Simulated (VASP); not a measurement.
Set up this calculation in VASP 6.6.1, as the native input.

* Task: single point
* Functional: PBE
* Potentials or basis: VASP PAW PBE potentials, release 64 (In_d, Sb)
* Cutoff: 520 eV
* k mesh: 6 × 6 × 8
* Occupations: gaussian, width 0.1 eV
* Spin: no spin polarisation
* Dipole correction: no
* Further INCAR settings: ALGO = Fast; EDIFF = 1e-06; NBANDS = 44

The structure of In5Sb lies in POSCAR:

```
In5Sb
1.0
    5.8903732257      0.0000000000      0.0000000000
   -2.9451866128      5.1012128512      0.0000000000
    0.0000000000      0.0000000000      5.5567832431
In Sb
5 1
Direct
    0.0000000000      0.6685729064      0.5000000000
    0.6685729064      0.0000000000      0.5000000000
    0.3314270936      0.3314270936      0.5000000000
    0.6666666667      0.3333333333      0.0000000000
    0.3333333333      0.6666666667      0.0000000000
    0.0000000000      0.0000000000      0.0000000000
```

The cell was generated, and may not be a known phase.

The input as run:

INCAR

```
PREC = Accurate
ENCUT = 520
EDIFF = 1E-6
ISMEAR = 0
SIGMA = 0.1
LREAL = False
LASPH = True
NELM = 80
ALGO = Fast
ISIF = 2
LWAVE = False
LCHARG = True
GGA = PE
LELF = True
LVHAR = True
NBANDS = 44
```

KPOINTS

```
Automatic mesh
0
Gamma
  6 6 8
```

Potentials or basis: VASP PAW PBE potentials, release 64 (In_d, Sb).

Run with:

```sh
$ cat potpaw_PBE.64/In_d/POTCAR potpaw_PBE.64/Sb/POTCAR > POTCAR
$ mpirun -np 1 vasp_std > vasp.out
```

Results of the run:

```
Pressure               : -0.1 GPa
Band gap on the k mesh : zero (bands 35 and 36 overlap by 2.50 eV)
```

Caveat: spin-orbit coupling is left out, which moves the levels of the heavy elements.

Run time: 5.3 min on 1 thread of Intel(R) Xeon(R) Platinum 8488C (Sapphire Rapids), with other jobs on the host, peak memory 0.42 GiB.
